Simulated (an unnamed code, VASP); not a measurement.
**Two plane-wave programs on BeBCl2**

```
Be B Cl
1.0
     3.21063    0.00000    0.00000
    -1.60531    2.78049    0.00000
     0.00000    0.00000   14.89723
Be B Cl
2 2 4
Cartesian
  0.0000 1.8537 13.2658
  1.6053 0.9268 1.6314
  1.6053 0.9268 5.8048
  0.0000 1.8537 9.0925
  1.6053 0.9268 12.1994
  0.0000 0.0000 0.0000
  0.0000 1.8537 2.6978
  0.0000 0.0000 7.4486
```

Alike in both runs: functional PBE; k mesh 6 × 6 × 2; occupations gaussian, width 0.1 eV; no spin polarisation.

The unnamed code relaxed the structure, and its values are those at the end. VASP's run is a single point on that final structure, the one shown.

```csv
,VASP,unnamed code
version,VASP 6.6.1,unnamed code
potentials or method,"VASP PAW PBE potentials, release 64 (Be, B, Cl)","scalar-relativistic, plane waves, PAW"
plane-wave cutoff (eV),520,420
valence electrons in the cell,38,38
```

VASP gave:

```
gap on the k mesh at the Fermi level (eV) : none
pressure (GPa)                            : 0.0
rms of the force components (eV/Å)        : 0.007
```

Task: What did the unnamed code give for the same quantities?

Result: gap on the k mesh at the Fermi level (eV): none; pressure (GPa): 0.0; rms of the force components (eV/Å): 0.009.

A gap of «none» marks a metal or a gap that the smearing closes. With one functional, cell and mesh, what is left measures potentials, basis and numerics.

The k mesh is coarse, so the values compare programs but aren't converged.

How long it took:

- unnamed code: 48 s of wall time on 1 thread of an Intel Xeon at 2.7 GHz, started by `dft run input.yaml --threads 1 --pin off --max-ram 2560MiB --backend cpu --events-out ev --progress --plain --runs-dir out`.

Each time is that of a single run on a shared host, so it is rough. The unnamed code's time covers its whole relaxation, of 14 steps. The unnamed code was a development build. These times show the scale of the cost.
